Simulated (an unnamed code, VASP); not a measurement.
## One calculation of InSb, two programs

```
In Sb
1.0
     0.00000    3.25991    3.25991
     3.25991    0.00000    3.25991
     3.25991    3.25991    0.00000
In Sb
1 1
Direct
  0.00000 0.00000 0.00000
  0.25000 0.25000 0.25000
```

Alike in both runs: task single point; functional PBEsol; k mesh 12 × 12 × 12; occupations gaussian, width 0.1 eV; no spin polarisation.

|  | VASP | unnamed code |
| --- | --- | --- |
| version | VASP 6.6.1 | unnamed code |
| potentials or method | VASP PAW PBE potentials, release 64 (In_d, Sb) | scalar-relativistic, plane waves, PAW |
| plane-wave cutoff (eV) | 500 | 600 |
| valence electrons in the cell | 18 | 28 |

|  | VASP | unnamed code | unnamed code less VASP |
| --- | --- | --- | --- |
| gap on the k mesh at the Fermi level (eV) | none | none | - |
| pressure (GPa) | 0.0 | 0.0 | -0.02 |

VASP's potentials were made for PBE, not for PBEsol. A gap of «none» marks a metal or a gap that the smearing closes. VASP's potentials hold 18 valence electrons a cell and the unnamed code's 28, so a difference there can come from the potentials and not from the codes.

Neither program's run includes spin-orbit coupling.

How long it took:

- unnamed code: 6.4 s of wall time on 2 threads of an Intel Xeon Platinum 8259CL (Skylake/Cascade Lake), started by `dft run input.yaml --threads 2 --pin off --max-ram 5120MiB --backend cpu --events-out ev --progress --plain --runs-dir out`.

Each time is that of a single run on a shared host, so it is rough. A run may also have computed things that aren't shown. The unnamed code was a development build. These times show the scale of the cost.
